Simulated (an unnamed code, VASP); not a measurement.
**Two plane-wave programs on Li2Se**

The input INCAR:

```
SYSTEM = Li2Se
PREC = Accurate
ENCUT = 750
EDIFF = 1E-7
ISMEAR = -1
SIGMA = 0.05
LREAL = .False.
LASPH = .True.
NELM = 120
ALGO = Normal
ISIF = 3
LWAVE = .False.
LCHARG = .False.
GGA = PE
IBRION = 2
NSW = 100
EDIFFG = -0.005
GGA_COMPAT = .False.
NELMIN = 4
```

File KPOINTS:

```
regular mesh
0
Gamma
  13 13 13
  0 0 0
```

File POSCAR:

```
Li2Se
1.0
    0.0000000000      2.8061992873      2.8061992873
    2.8061992873      0.0000000000      2.8061992873
    2.8061992873      2.8061992873      0.0000000000
Se Li
1 2
Direct
    0.0000000000      0.0000000000      0.0000000000
    0.2500000000      0.2500000000      0.2500000000
    0.7500000000      0.7500000000      0.7500000000
```

Input for the unnamed code:

```yaml
crystal:
  lattice:
    - [0.0, 2.8061992873, 2.8061992873]
    - [2.8061992873, 0.0, 2.8061992873]
    - [2.8061992873, 2.8061992873, 0.0]
  atoms:
    - { symbol: Se, position: [0.0, 0.0, 0.0] }
    - { symbol: Li, position: [0.25, 0.25, 0.25] }
    - { symbol: Li, position: [0.75, 0.75, 0.75] }
kpoints:
  mp_grid: { grid: [13, 13, 13] }
scf:
  occupations: { method: fermi_dirac, width: 0.05 }
hamiltonian:
  xc: pbe
  pseudopotentials: { kind: paw }
output:
  forces: true
  stress: true
relax:
  f_tol: 0.005
  max_steps: 80
  cell: {}
```

Alike in both runs: task relaxation of cell and atoms; functional PBE; k mesh 13 × 13 × 13; occupations fermi-dirac, width 0.05 eV; no spin polarisation.

|  | VASP | unnamed code |
| --- | --- | --- |
| version | VASP 6.6.1 | unnamed code |
| potentials or method | VASP PAW PBE potentials, release 64 (Se, Li_sv) | PAW with the unnamed code's default frozen-core files, scalar-relativistic |
| plane-wave cutoff (eV) | 750 | 420 |
| valence electrons in the cell | 12 | 22 |

VASP gave:

* relaxed volume (Å³/atom): 17.98
* relaxed cell length with the largest relative difference (Å): 4.241

Q: What did the unnamed code give for the same quantities?

A: Relaxed volume (Å³/atom): 18.05; relaxed cell length with the largest relative difference (Å): 4.247.

VASP's potentials hold 12 valence electrons a cell and the unnamed code's 22, so a difference there can come from the potentials and not from the codes.

Noted on VASP's run: the volume moved by over 15 %.
